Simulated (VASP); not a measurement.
Wanted: the native input for a VASP 6.6.1 run.

```
Task                   : single point
Functional             : PBEsol
Potentials or basis    : VASP PAW PBE potentials, release 64 (Sc_sv)
Cutoff                 : 500 eV
k mesh                 : 12 × 12 × 6
Occupations            : gaussian, width 0.05 eV
Spin                   : no spin polarisation
Dipole correction      : no
Further INCAR settings : ALGO = Normal; EDIFF = 1e-06; NBANDS = 18
```

The structure of Sc lies in POSCAR:

```
Sc
1.0
    3.3100001542      0.0000000000      0.0000000000
   -1.6550000771      2.8665442200      0.0000000000
    0.0000000000      0.0000000000      5.2761402458
Sc
2
Direct
    0.3333333333      0.6666666667      0.7500000000
    0.6666666667      0.3333333333      0.2500000000
```

One way to write it, as run:

INCAR

```
ALGO = Normal ; EDIFF = 1E-6
ENCUT = 500 ; GGA = PS
GGA_COMPAT = False ; ISIF = 2
ISMEAR = 0 ; LASPH = True
LCHARG = False ; LREAL = False
LWAVE = False ; NBANDS = 18
NELM = 120 ; PREC = Accurate
SIGMA = 0.05
```

KPOINTS

```
k-points
0
Gamma
  12 12 6
```

Potentials or basis: VASP PAW PBE potentials, release 64 (Sc_sv).

Launch:

```console
$ cat potpaw_PBE.64/Sc_sv/POTCAR > POTCAR
$ mpirun -np 1 vasp_std > vasp.out
```

Results of the run:

* Pressure: -3.0 GPa
* Band gap on the k mesh: zero (bands 11 and 12 overlap by 1.33 eV)

Caveat: the cell stands under tension; the PAW data sets were made with another functional, which shifts forces and pressure a little.

It used 46 s of CPU time on 1 thread of Intel Xeon 8481C (shared host).
